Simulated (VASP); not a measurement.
Ac2S: single point with PBEsol

Crystal: Ac2S.

```
Ac S
1.0
     0.00000    3.61619    3.61619
     3.61619    0.00000    3.61619
     3.61619    3.61619    0.00000
Ac S
2 1
Direct
  0.25000 0.25000 0.25000
  0.75000 0.75000 0.75000
  0.00000 0.00000 0.00000
```

```yaml
Program: VASP 6.6.1
Task: single point
Functional: PBEsol
Potentials_or_basis: VASP PAW PBE potentials, release 64 (Ac, S)
Cutoff: 520 eV
k_mesh: 8 × 8 × 8
Occupations: gaussian, width 0.05 eV
Spin: no spin polarisation
Dipole_correction: no
k_mesh_for_the_DOS: 12 × 12 × 12
Occupations_for_the_DOS: tetrahedron
Further_INCAR_settings: ALGO = Fast; EDIFF = 1e-06
```

- Valence electrons inside the program's atomic spheres: Ac 8.45; S 3.68

Levels at points of the mesh, in eV from the Fermi level:
```
           k point  band 11  band 12  band 13  band 14  band 15  band 16  band 17  band 18
(0.00, 0.00, 0.00)    -5.17    -5.17    -2.08    -1.40    -1.40     2.28     2.28     2.28
(0.50, 0.00, 0.00)    -4.47    -4.42    -0.30     0.38     0.38     1.07     1.84     1.87
(0.50, 0.50, 0.00)    -3.90    -3.90    -1.38    -0.59    -0.33     1.50     2.29     2.64
```

Run time: 5.1 min on 1 thread of Intel(R) Xeon(R) 6975P-C (Granite Rapids), on a shared host, peak memory 0.32 GiB.

Caveat: spin-orbit coupling is left out, which moves the levels of the heavy elements.
